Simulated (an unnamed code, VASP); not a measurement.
# One calculation of Ga2SnO4, two programs

```
Ga Sn O
1.0
     0.00000    3.32610    5.61049
     2.68260    0.00000    5.61049
     2.68260    3.32610    0.00000
Ga Sn O
2 1 4
Direct
  0.25000 0.25000 0.25000
  0.75000 0.75000 0.75000
  0.00000 0.00000 0.00000
  0.02255 0.31102 0.68898
  0.31102 0.02255 0.97745
  0.68898 0.97745 0.02255
  0.97745 0.68898 0.31102
```

Alike in both runs: task relaxation of cell and atoms; functional PBE; k mesh 3 × 3 × 3; occupations gaussian, width 0.15 eV; no spin polarisation.

|  | VASP | unnamed code |
| --- | --- | --- |
| version | VASP 6.6.1 | unnamed code |
| potentials or method | VASP PAW PBE potentials, release 64 (Ga_d, Sn_d, O_h), cutoff 910 eV | scalar-relativistic, plane waves, PAW |
| valence electrons in the cell | 64 | 64 |

VASP gave:

| Item | Value |
| --- | --- |
| gap on the k mesh at the Fermi level, each at its own relaxed structure (eV) | 0.95 |
| relaxed volume (Å³/atom) | 18.45 |
| relaxed cell length with the largest relative difference (Å) | 4.828 |

Question: What did the unnamed code give for the same quantities?

Answer: gap on the k mesh at the Fermi level, each at its own relaxed structure (eV): 1.13; relaxed volume (Å³/atom): 20.56; relaxed cell length with the largest relative difference (Å): 5.692.

One of these differences is far larger than is usual between the two programs; its cause wasn't traced.

The k mesh is coarse, so the values compare programs but aren't converged. Noted on VASP's run: the cutoff is short for stress, so the pressure is rough; the volume moved by over 15 %.

Run times:

|  | VASP | unnamed code |
| --- | --- | --- |
| wall time | not given | 30 s |
| run on | 1 core | 1 thread |
| processor | Intel Xeon Platinum 8559C (Emerald Rapids) | Intel Xeon 6975P-C (Granite Rapids) |
| launch command | `mpirun -np 1 vasp_std > vasp.out` | `dft run input.yaml --threads 1 --pin off --max-ram 2560MiB --backend cpu --events-out ev --progress --plain --runs-dir out` |

Each time is that of a single run on a shared host, so it is rough. The unnamed code's time covers its whole relaxation, of 17 steps. The unnamed code was a development build.
